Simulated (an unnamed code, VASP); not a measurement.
**PbO: VASP beside the unnamed code**

File INCAR:

```
PREC = Accurate ; ENCUT = 600
EDIFF = 1E-6 ; ISMEAR = 0
SIGMA = 0.02 ; LREAL = False
LASPH = True ; NELM = 120
ALGO = Normal ; ISIF = 2
LWAVE = False ; LCHARG = False
GGA = PS ; NBANDS = 17
GGA_COMPAT = False
```

Contents of KPOINTS:

```
regular mesh
0
Gamma
  12 12 12
```

File POSCAR:

```
PbO
1.0
    3.2704065893      0.0000000000      0.0000000000
    0.0000000000      3.2704065893      0.0000000000
    0.0000000000      0.0000000000      3.2704065893
O Pb
1 1
Direct
    0.5000000000      0.5000000000      0.5000000000
    0.0000000000      0.0000000000      0.0000000000
```

Input for the unnamed code:

```yaml
crystal:
  lattice:
    - [3.2704065893, 0.0, 0.0]
    - [0.0, 3.2704065893, 0.0]
    - [0.0, 0.0, 3.2704065893]
  atoms:
    - { symbol: O, position: [0.5, 0.5, 0.5] }
    - { symbol: Pb, position: [0.0, 0.0, 0.0] }
basis:
  ecutwfc: 420
kpoints:
  mp_grid: { grid: [12, 12, 12] }
hamiltonian:
  xc: pbesol
scf:
  occupations: { method: gaussian, width: 0.02 }
output:
  forces: true
  stress: true
  eigenvalues: true
  populations: true
```

Alike in both runs: task single point; functional PBEsol; k mesh 12 × 12 × 12; occupations gaussian, width 0.02 eV; no spin polarisation.

|  | VASP | unnamed code |
| --- | --- | --- |
| version | VASP 6.6.1 | unnamed code |
| potentials or method | VASP PAW PBE potentials, release 64 (O, Pb_d) | scalar-relativistic, plane waves, PAW |
| plane-wave cutoff (eV) | 600 | 420 |
| valence electrons in the cell | 20 | 20 |

```csv
,VASP,unnamed code,unnamed code less VASP
gap on the k mesh at the Fermi level (eV),0.16,0.16,0.000
least direct gap on the mesh (eV),0.22,0.22,-0.002
pressure (GPa),-8.8,-8.8,+0.06
```

VASP's potentials were made for PBE, not for PBEsol.

Spin-orbit coupling is off throughout.

Cost of the runs:

- unnamed code: 7 s of wall time on 1 thread (processor not recorded), started by `dft run input.yaml --threads 1 --pin off --max-ram 1331MiB --backend cpu --events-out ev --progress --plain --runs-dir out`.

Each time is that of a single run on a host shared with other jobs, which can slow it. A time includes anything else that the run computed. The unnamed code was a development build. These times show the scale of the cost.
